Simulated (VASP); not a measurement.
**HfOF: single point with PBE**

The system is HfOF, a sheet with vacuum.

```
CELL_PARAMETERS angstrom
3.22086 0.00000 0.00000
-1.61043 2.78935 0.00000
0.00000 0.00000 27.69933
ATOMIC_POSITIONS crystal
Hf 0.00000 0.00000 0.28474
O 0.66667 0.33333 0.25035
F 0.33333 0.66667 0.33331
```

| Quantity | Value |
| --- | --- |
| Program | VASP 6.6.1 |
| Task | single point |
| Functional | PBE |
| Potentials or basis | VASP PAW PBE potentials, release 64 (Hf_pv, O, F) |
| Cutoff | 520 eV |
| k mesh | 18 × 18 × 1 |
| Occupations | gaussian, width 0.1 eV |
| Spin | no spin polarisation |
| Dipole correction | yes |
| Further INCAR settings | ALGO = Normal; EDIFF = 1e-06; NBANDS = 18; NELMDL = -8 |

```
Largest force          : 0.170 eV/Å
Band gap on the k mesh : zero (an odd number of electrons rules out a gap without spin polarisation)
```

Forces in eV/Å, atoms in the order of the input:
```
Hf   0.000  0.000  0.047
O    0.000  0.000  0.123
F    0.000  0.000 -0.170
```

Levels at points of the mesh, in eV from the Fermi level:
```tsv
k point	band 8	band 9	band 10	band 11	band 12	band 13	band 14	band 15	band 16	band 17
(0.00, 0.00, 0.00)	-8.55	-6.36	-6.26	-6.26	0.07	0.97	0.97	1.47	2.63	3.13
(0.50, 0.00, 0.00)	-8.49	-6.87	-6.01	-5.69	-0.13	1.99	2.88	3.15	5.30	5.91
```

Run time: 3.8 min on 1 thread of Intel Xeon 8481C, on a shared host, peak memory 0.44 GiB.

Caveat: spin-orbit coupling is left out, which moves the levels of the heavy elements; an odd number of electrons without spin polarisation forces a metal; a magnetic or distorted state may lie lower.
